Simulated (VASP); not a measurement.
InP, 2 atoms in the cell. The structure is cubic, space group F-43m (No. 216). The conventional cell has a = 5.743 Å, b = 5.743 Å, c = 5.743 Å, α = 90.00°, β = 90.00°, γ = 90.00°. Within 3.3 Å of In (site symmetry -43m) lie 4 P at 2.49 Å. Within 3.3 Å of P (site symmetry -43m) lie 4 In at 2.49 Å. 

- Program: VASP 6.6.1
- Task: elastic constants
- Functional: r2SCAN
- Potentials or basis: VASP PAW PBE potentials, release 64 (In_d, P)
- Cutoff: 550 eV
- k mesh: 8 × 8 × 8
- Occupations: gaussian, width 0.01 eV
- Spin: no spin polarisation
- Dipole correction: no
- Ions in elastic constants: relaxed
- Further INCAR settings: ALGO = Normal; EDIFF = 1e-08; IBRION = 6; POTIM = 0.015; NSW = 1; ISIF = 3

Potentials or basis: VASP PAW PBE potentials, release 64 (In_d, P).

The run is started by

```sh
$ cat potpaw_PBE.64/In_d/POTCAR potpaw_PBE.64/P/POTCAR > POTCAR
$ mpirun -np 1 vasp_std > vasp.out
```

Hardware: 1 thread of AMD EPYC 9R45 96-Core Processor (Zen 5), with other jobs on the host.

**Question.** Estimate the wall time of this run.

**Answer.** It took 43 min on 1 thread of AMD EPYC 9R45 96-Core Processor (Zen 5) (shared host), peak memory 0.31 GiB. Counts: scf iterations 297, k points 29.
